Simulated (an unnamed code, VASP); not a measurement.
**Two plane-wave programs on HfZr27Cl4O54**

```
CELL_PARAMETERS angstrom
10.79752 0.00000 0.00000
5.39876 9.35093 0.00000
0.00000 0.00000 22.84678
ATOMIC_POSITIONS crystal
Zr 0.11111 0.11111 0.14158
Zr 0.44444 0.11111 0.14158
Zr 0.77778 0.11111 0.14158
Zr 0.11111 0.44444 0.14158
Zr 0.44444 0.44444 0.14158
Zr 0.77778 0.44444 0.14158
Zr 0.11111 0.77778 0.14158
Zr 0.44444 0.77778 0.14158
Zr 0.77778 0.77778 0.14158
Zr 0.88833 0.22229 0.26699
Zr 0.22295 0.22309 0.26714
Zr 0.55062 0.22632 0.26963
Zr 0.88952 0.55569 0.26898
Zr 0.22565 0.55059 0.26983
Zr 0.55533 0.55520 0.26702
Zr 0.89031 0.89147 0.26819
Zr 0.22194 0.88830 0.26718
Zr 0.55564 0.88978 0.26907
Zr 0.99997 0.00043 0.39424
Zr 0.33522 0.99620 0.39536
Zr 0.67317 0.99103 0.39870
Zr 0.99494 0.33719 0.39570
Zr 0.32249 0.32295 0.40150
Zr 0.67657 0.32887 0.39483
Zr 0.99648 0.66951 0.39770
Zr 0.32750 0.67606 0.39485
Zr 0.66029 0.66050 0.39302
O 0.11049 0.11010 0.42812
O 0.45263 0.09315 0.42564
O 0.77940 0.10719 0.42659
O 0.09292 0.45207 0.42754
O 0.47003 0.49665 0.45273
O 0.78106 0.44278 0.42901
O 0.10925 0.77952 0.42824
O 0.44137 0.78337 0.42739
O 0.78733 0.78625 0.43400
O 0.88889 0.22222 0.17374
O 0.22222 0.22222 0.17374
O 0.55556 0.22222 0.17374
O 0.88889 0.55556 0.17374
O 0.22222 0.55556 0.17374
O 0.55556 0.55556 0.17374
O 0.88889 0.88889 0.17374
O 0.22222 0.88889 0.17374
O 0.55556 0.88889 0.17374
O 0.00022 0.00291 0.30081
O 0.33522 0.00116 0.30241
O 0.65618 0.01731 0.30576
O 0.00029 0.33504 0.30219
O 0.33096 0.33028 0.29758
O 0.66928 0.32868 0.29982
O 0.01442 0.65563 0.30442
O 0.33011 0.66782 0.29998
O 0.66359 0.66268 0.29725
O 0.11178 0.11123 0.23565
O 0.44552 0.10816 0.23489
O 0.77925 0.10837 0.23544
O 0.10859 0.44466 0.23483
O 0.44483 0.44488 0.23571
O 0.78005 0.44200 0.23542
O 0.10830 0.77980 0.23603
O 0.44192 0.78049 0.23575
O 0.77973 0.78137 0.23947
O 0.88675 0.22344 0.36282
O 0.22177 0.22440 0.36499
O 0.53075 0.26266 0.37203
O 0.87534 0.56785 0.36217
O 0.24999 0.53639 0.37051
O 0.55538 0.55278 0.36101
O 0.89045 0.88610 0.36015
O 0.22099 0.88844 0.36200
O 0.57039 0.87384 0.36166
O 0.00000 0.00000 0.10942
O 0.33333 0.00000 0.10942
O 0.66667 0.00000 0.10942
O 0.00000 0.33333 0.10942
O 0.33333 0.33333 0.10942
O 0.66667 0.33333 0.10942
O 0.00000 0.66667 0.10942
O 0.33333 0.66667 0.10942
O 0.66667 0.66667 0.10942
Hf 0.48023 0.48347 0.53704
Cl 0.67650 0.25929 0.56383
Cl 0.59576 0.61958 0.55113
Cl 0.34576 0.33680 0.51326
Cl 0.26759 0.64327 0.58671
```

Alike in both runs: task single point; functional PBE; dispersion D4; k mesh 1 × 1 × 1; occupations gaussian, width 0.03 eV; no spin polarisation.

|  | VASP | unnamed code |
| --- | --- | --- |
| version | VASP 6.6.1 | unnamed code |
| potentials or method | VASP PAW PBE potentials, release 64 (Zr_sv, O, Hf_pv, Cl) | scalar-relativistic, plane waves, PAW |
| plane-wave cutoff (eV) | 520 | 420 |
| valence electrons in the cell | 686 | 702 |

|  | VASP | unnamed code | unnamed code less VASP |
| --- | --- | --- | --- |
| rms of the force components (eV/Å) | 0.135 | 0.136 | +0.0008 |

Atom by atom the forces differ by 0.017 eV/Å (rms over components). VASP's potentials hold 686 valence electrons a cell and the unnamed code's 702, so a difference there can come from the potentials and not from the codes.

The k mesh is coarse, so the values compare programs but aren't converged. Spin-orbit coupling is off throughout.

Run times:

|  | VASP | unnamed code |
| --- | --- | --- |
| wall time | not given | 4.2 s |
| run on | 4 cores (one MPI rank each) | 4 threads |
| processor | AMD EPYC 7R43 (Zen 3) | AMD EPYC 7R13 (Zen 3) |
| GPUs | none | 1 NVIDIA H100 GPU |
| launch command | `mpirun -np 4 vasp_gam > vasp.out` | not recorded |

Each run was timed once on a shared host, so it is rough. A run may also have computed things that aren't shown. The unnamed code was a development build.
